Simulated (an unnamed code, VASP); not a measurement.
One calculation of Pt, two programs

```
CELL_PARAMETERS angstrom
0.00000 1.94743 1.94743
1.94743 0.00000 1.94743
1.94743 1.94743 0.00000
ATOMIC_POSITIONS crystal
Pt 0.00000 0.00000 0.00000
```

Alike in both runs: task single point; functional LDA; k mesh 14 × 14 × 14; occupations gaussian, width 1 eV; no spin polarisation.

```csv
,VASP,unnamed code
version,VASP 6.6.1,unnamed code
potentials or method,"VASP PAW LDA potentials, release 64 (Pt), cutoff 520 eV","plane waves (420 eV) with PAW, scalar-relativistic"
valence electrons in the cell,10,18
```

```csv
,VASP,unnamed code,unnamed code less VASP
pressure (GPa),3.9,3.2,-0.76
```

LDA's correlation is that of Perdew and Zunger in VASP and of Perdew and Wang (1992) in the unnamed code. VASP's potentials hold 10 valence electrons a cell and the unnamed code's 18, so a difference there can come from the potentials and not from the codes.

Spin-orbit coupling is off throughout.

Cost of the runs:

|  | VASP | unnamed code |
| --- | --- | --- |
| wall time | not given | 0.83 s |
| run on | 1 core | 2 threads |
| processor | Intel Xeon 8259CL | Arm Neoverse V2 |
| launch command | `mpirun -np 1 vasp_std > vasp.out` | `dft run input.yaml --threads 2 --pin off --max-ram 5120MiB --backend cpu --events-out ev --progress --plain --runs-dir out` |

Each run was timed once on a shared host, so it is rough. A run may also have computed things that aren't shown. The unnamed code was a development build.
